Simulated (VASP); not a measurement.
# BAs (R3m) in VASP: notebook, part 2 of 2

VASP 6.6.1. The steps go on from the part before.

## 3. Relaxation of the atoms, r2SCAN (strained cell)

Contents of POSCAR:

```
BAs
1.0
   -0.0108323612      2.4043409206      2.4043409206
    2.4043409206     -0.0108323612      2.4043409206
    2.4043409206      2.4043409206     -0.0108323612
B As
1 1
Direct
   -0.0004274822     -0.0004274822     -0.0004274822
    0.2504274822      0.2504274822      0.2504274822
```

Contents of INCAR.step1:

```
SYSTEM = BAs
  PREC = Accurate
  ENCUT = 500
  ISMEAR = 0
  SIGMA = 0.02
  LREAL = .FALSE.
  LASPH = .TRUE.
  NELM = 120
  GGA = PE
  ALGO = Normal
  EDIFF = 1E-5
  LWAVE = .TRUE.
  LCHARG = .FALSE.
  GGA_COMPAT = .FALSE.
  IBRION = 2
  EDIFFG = -0.01
  NELMIN = 4
  NSW = 100
```

Contents of INCAR.step2:

```
SYSTEM = BAs
  PREC = Accurate
  ENCUT = 500
  EDIFF = 1E-7
  ISMEAR = 0
  SIGMA = 0.02
  LREAL = .FALSE.
  LASPH = .TRUE.
  NELM = 120
  ALGO = Normal
  ISIF = 2
  LWAVE = .FALSE.
  LCHARG = .FALSE.
  METAGGA = R2SCAN
  LMIXTAU = .TRUE.
  IBRION = 2
  NSW = 60
  EDIFFG = -0.002
  ISTART = 1
  GGA_COMPAT = .FALSE.
  NELMIN = 4
```

Contents of KPOINTS:

```
Automatic mesh
0
G
  9 9 9
  0 0 0
```

Potentials or basis: VASP PAW PBE potentials, release 64 (B, As).

On the command line:

```
> cat potpaw_PBE.64/B/POTCAR potpaw_PBE.64/As/POTCAR > POTCAR
> cp INCAR.step1 INCAR
> mpirun -np 1 vasp_std > vasp.out
> cp INCAR.step2 INCAR
> mpirun -np 1 vasp_std > vasp.out
```

OUTCAR:

```text
SYSTEM = BAs
   PREC = Accurate
   ENCUT = 500
   EDIFF = 1E-7
   ISMEAR = 0
   LREAL = .FALSE.
   LASPH = .TRUE.
   NELM = 120
   ISIF = 2
   METAGGA = R2SCAN
   IBRION = 2
   NSW = 60
   EDIFFG = -0.002
   ISTART = 1
   NELMIN = 4

 ion  position               nearest neighbor table
   1  1.000  1.000  1.000-   2 2.08   2 2.09   2 2.09   2 2.09
   2  0.250  0.250  0.250-   1 2.08   1 2.09   1 2.09   1 2.09

  LATTYP: Found a trigonal (rhomboedric) cell.
 ALAT       =     3.4002687931
 COS(alpha) =     0.4954896363

  Lattice vectors:

 A1 = (  -0.0108323612,   2.4043409206,   2.4043409206)
 A2 = (   2.4043409206,  -0.0108323612,   2.4043409206)
 A3 = (   2.4043409206,   2.4043409206,  -0.0108323612)

Analysis of symmetry for initial positions (statically):
=====================================================================
 Subroutine PRICEL returns:
 Original cell was already a primitive cell.

 Routine SETGRP: Setting up the symmetry group for a
 trigonal (rhombohedral) supercell.

 Subroutine GETGRP returns: Found  6 space group operations
 (whereof  6 operations were pure point group operations)
 out of a pool of 12 trial point group operations.

The static configuration has the point symmetry C_3v.

Analysis of symmetry for dynamics (positions and initial velocities):
=====================================================================
 Subroutine PRICEL returns:
 Original cell was already a primitive cell.

 Routine SETGRP: Setting up the symmetry group for a
 trigonal (rhombohedral) supercell.

 Subroutine GETGRP returns: Found  6 space group operations
 (whereof  6 operations were pure point group operations)
 out of a pool of 12 trial point group operations.

The dynamic configuration has the point symmetry C_3v.

 Subroutine INISYM returns: Found  6 space group operations
 (whereof  6 operations are pure point group operations),
 and found     1 'primitive' translations

----------------------------------------------------------------------------------------

                                     Primitive cell

  volume of cell :      27.9862

  direct lattice vectors                    reciprocal lattice vectors
    -0.010832361  2.404340921  2.404340921    -0.206557073  0.207491893  0.207491893
     2.404340921 -0.010832361  2.404340921     0.207491893 -0.206557073  0.207491893
     2.404340921  2.404340921 -0.010832361     0.207491893  0.207491893 -0.206557073

  length of vectors
     3.400268793  3.400268793  3.400268793     0.358847594  0.358847594  0.358847594

  position of ions in fractional coordinates (direct lattice)
     0.999572518  0.999572518  0.999572518
     0.250427482  0.250427482  0.250427482

  ion indices of the primitive-cell ions
   primitive index   ion index
                 1           1
                 2           2

[... 52 lines left out ...]
 [... further k-points ...]
   k-points           NKPTS =     85   k-points in BZ     NKDIM =     85   number of bands    NBANDS=      8
   number of dos      NEDOS =    301   number of ions     NIONS =      2
   total plane-waves  NPLWV =  21952
   dimension x,y,z NGX =    28 NGY =   28 NGZ =   28
   dimension x,y,z NGXF=    56 NGYF=   56 NGZF=   56
   ions per type =               1   1
   NGX,Y,Z   is equivalent  to a cutoff of  13.69, 13.69, 13.69 a.u.
   NGXF,Y,Z  is equivalent  to a cutoff of  27.38, 27.38, 27.38 a.u.
 SYSTEM =  BAs
   PREC   = accura    normal or accurate (medium, high low for compatibility)
   ISTART =      1    job   : 0-new  1-cont  2-samecut
   ICHARG =      0    charge: 1-file 2-atom 10-const
   ISPIN  =      1    spin polarized calculation?
   LNONCOLLINEAR =      F non collinear calculations
   LSORBIT =      F    spin-orbit coupling
   LASPH  =      T    aspherical Exc in radial PAW
   ENCUT  =  500.0 eV  36.75 Ry    6.06 a.u.   6.20  6.20  6.20*2*pi/ulx,y,z
   NELM   =    120;   NELMIN=  4; NELMDL=  0     # of ELM steps
   EDIFF  = 0.1E-06   stopping-criterion for ELM
   LREAL  =      F    real-space projection
   EDIFFG = -.2E-02   stopping-criterion for IOM
   NSW    =     60    number of steps for IOM
   IBRION =      2    ionic relax: 0-MD 1-quasi-New 2-CG
   NFREE  =      1    steps in history (QN), initial steepest desc. (CG)
   ISIF   =      2    stress and relaxation
   ISYM   =      2    0-nonsym 1-usesym 2-fastsym
   POTIM  = 0.5000    time-step for ionic-motion
   TEBEG  =    0.0;   TEEND  =   0.0 temperature during run
   PSTRESS=    0.0 pullay stress
   NELECT =       8.0000    total number of electrons
   NUPDOWN=      -1.0000    fix difference up-down
   EMIN   =  10.00;   EMAX   =-10.00  energy-range for DOS
   EFERMI =   0.00;   METHOD = LEGACY
   ISMEAR =     0;   SIGMA  =   0.02  broadening in eV -4-tet -1-fermi 0-gaus
   EFERMI_NEDOS =   21; number of points for ismear=-14 and -15
   IALGO  =     38    algorithm
   IMIX   =      4    mixing-type and parameters
     AMIX     =   0.40;   BMIX     =  1.00
     AMIX_MAG =   1.60;   BMIX_MAG =  1.00
  volume/ion in A,a.u.               =      13.99        94.43
  Fermi-wavevector in a.u.,A,eV,Ry     =   1.078426  2.037930 15.823617  1.163003
  Thomas-Fermi vector in A             =   2.214364
   LORBIT       =      0    0 simple, 1 ext, 2 COOP (PROOUT), +10 PAW based schemes
   METAGGA = R2SCAN    functional components
   LHFCALC =     F    Hartree Fock is set to
   AEXX    =    0.0000 exact exchange contribution
   IVDW    =     0    specifies the selected vdW correction
   LEPSILON=     F    determine dielectric tensor
   LRPA    =     F    only Hartree local field effects (RPA)
 conjugate gradient relaxation of ions
 non-spin polarized calculation
 Gauss-broadening in eV      SIGMA  =   0.02
  energy-cutoff  :      500.00
  volume of cell :       27.99
 maximum number of plane-waves:       725
 NGX is ok and might be reduce to    28
   NGX = 13   NGY = 13   NGZ = 13

--------------------------------------- Ionic step        1  -------------------------------------------

 number of electron       8.0000000 magnetization

 Free energy of the ion-electron system (eV)
  ---------------------------------------------------
  ext. energy  EPLUGINS =         0.00000000
  ---------------------------------------------------
  free energy    TOTEN  =       -22.24927635 eV

  energy without entropy =      -22.24927635  energy(sigma->0) =      -22.24927635

------------------------ aborting loop because EDIFF is reached ----------------------------------------

  FORCE on cell =-STRESS in cart. coord.  units (eV):
  Direction    XX          YY          ZZ          XY          YZ          ZX
  --------------------------------------------------------------------------------------
  -------------------------------------------------------------------------------------
  Total       -0.4891084     -0.4891084     -0.4891084      0.1032801      0.1032801      0.1032801
  in kB      -28.0009297    -28.0009297    -28.0009297      5.9126771      5.9126771      5.9126771
  external PRESSURE =     -28.0009297 kB  Pullay stress =       0.0000000 kB
[... 59 lines left out ...]
--------------------------------------- Ionic step        3  -------------------------------------------

 number of electron       8.0000000 magnetization

 Free energy of the ion-electron system (eV)
  ---------------------------------------------------
  ext. energy  EPLUGINS =         0.00000000
  ---------------------------------------------------
  free energy    TOTEN  =       -22.24942537 eV

  energy without entropy =      -22.24942537  energy(sigma->0) =      -22.24942537

 E-fermi :   5.8689     XC(G=0): -11.0133

 val. band max:        5.7611723212   @ k =   0.0000   0.0000   0.0000
 cond. band min:       7.1836245342   @ k =   0.4444   0.4444   0.0000
 fundamental gap:      1.4224522130
 Fermi energy:         5.8688979722

 k-point     1 :       0.0000    0.0000    0.0000
  band No.  band energies     occupation
      1     -10.1786      2.00000
      2       5.7145      2.00000
      3       5.7145      2.00000
      4       5.7612      2.00000
      5       9.1106      0.00000
      6       9.1106      0.00000
      7       9.2096      0.00000
      8      10.5376      0.00000
[... 243 lines left out ...]
 k-point    24 :       0.4444    0.4444    0.0000
  band No.  band energies     occupation
      1      -6.2442      2.00000
      2      -2.7096      2.00000
      3       1.5736      2.00000
      4       1.6415      2.00000
      5       7.1836      0.00000
      6       7.8164      0.00000
      7      17.2555      0.00000
      8      17.2816      0.00000

 [... further k-points ...]

------------------------ aborting loop because EDIFF is reached ----------------------------------------

  FORCE on cell =-STRESS in cart. coord.  units (eV):
  Direction    XX          YY          ZZ          XY          YZ          ZX
  --------------------------------------------------------------------------------------
  -------------------------------------------------------------------------------------
  Total       -0.4882082     -0.4882082     -0.4882082      0.1182103      0.1182103      0.1182103
  in kB      -27.9493990    -27.9493990    -27.9493990      6.7674147      6.7674147      6.7674147
  external PRESSURE =     -27.9493990 kB  Pullay stress =       0.0000000 kB
[... 17 lines left out ...]
  FREE ENERGIE OF THE ION-ELECTRON SYSTEM (eV)
  ---------------------------------------------------
  free  energy   TOTEN  =       -22.2494253738 eV

  energy  without entropy=      -22.2494253738  energy(sigma->0) =      -22.24942537

 reached required accuracy - stopping structural energy minimisation
```

Run time: 4.4 min. Hardware: 1 thread of AMD EPYC 9755, shared host; peak memory 0.14 GiB.

Results:

* Free energy: -22.2494 eV
* Energy gained by relaxing: 0.1 meV/atom
* Ionic steps: 3
* Pressure after relaxing: -2.8 GPa
* Band gap on the k mesh: 1.42 eV (least direct gap 3.35 eV)

Step by step:
| step | energy change (eV) | largest force (eV/Å) | pressure (GPa) |
| --- | --- | --- | --- |
| 1 | 0.0000 | 0.0699 | -2.80 |
| 2 | -0.0001 | 0.0414 | -2.79 |
| 3 | -0.0001 | 0.0008 | -2.79 |

Final structure:
```
B As
1.0
    -0.01083    2.40434    2.40434
     2.40434   -0.01083    2.40434
     2.40434    2.40434   -0.01083
B As
1 1
Cartesian
  4.7970 4.7970 4.7970
  1.2003 1.2003 1.2003
```

Caveat: the cell differs from its parent crystal (strained cell); the PAW data sets were made with another functional, which shifts forces and pressure a little. A k mesh can miss the band edges.
